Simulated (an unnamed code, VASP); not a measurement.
HfS2: VASP beside the unnamed code

```xyz
3
Lattice="3.5159 0.0000 0.0000 -1.7580 3.0449 0.0000 0.0000 0.0000 24.5000" Properties=species:S:1:pos:R:3 pbc="T T T"
S     0.0000    2.0299   14.1529
S     0.0000    0.0000   17.0819
Hf    1.7580    1.0150   15.6231
```

Alike in both runs: task single point; functional LDA; k mesh 12 × 12 × 1; occupations gaussian, width 0.04 eV; no spin polarisation.

|  | VASP | unnamed code |
| --- | --- | --- |
| version | VASP 6.6.1 | unnamed code |
| potentials or method | VASP PAW LDA potentials, release 64 (S, Hf_pv), cutoff 400 eV | scalar-relativistic, plane waves, PAW |
| valence electrons in the cell | 22 | 38 |

The unnamed code gave:

* gap on the k mesh at the Fermi level (eV): 0.78
* least direct gap on the mesh (eV): 1.83
* rms of the force components (eV/Å): 0.052

Q: Which values does VASP return?

A: gap on the k mesh at the Fermi level (eV): 0.80; least direct gap on the mesh (eV): 1.86; rms of the force components (eV/Å): 0.061.

The unnamed code warns that its potentials were made for another functional, while VASP's fit it. LDA's correlation is that of Perdew and Zunger in VASP and of Perdew and Wang (1992) in the unnamed code. VASP's potentials hold 22 valence electrons a cell and the unnamed code's 38, so a difference there can come from the potentials and not from the codes. The unnamed code's warnings: xc potential rough in thin density.

Neither program's run includes spin-orbit coupling.

How long it took:

- unnamed code: 8 s of wall time on 2 threads of an Intel Xeon Platinum 8488C (Sapphire Rapids), started by `dft run input.yaml --threads 2 --pin off --max-ram 5120MiB --backend cpu --events-out ev --progress --plain --runs-dir out`.

Each run was timed once on a host shared with other jobs, which can slow it. A time includes anything else that the run computed. The unnamed code was a development build. These times show the scale of the cost.
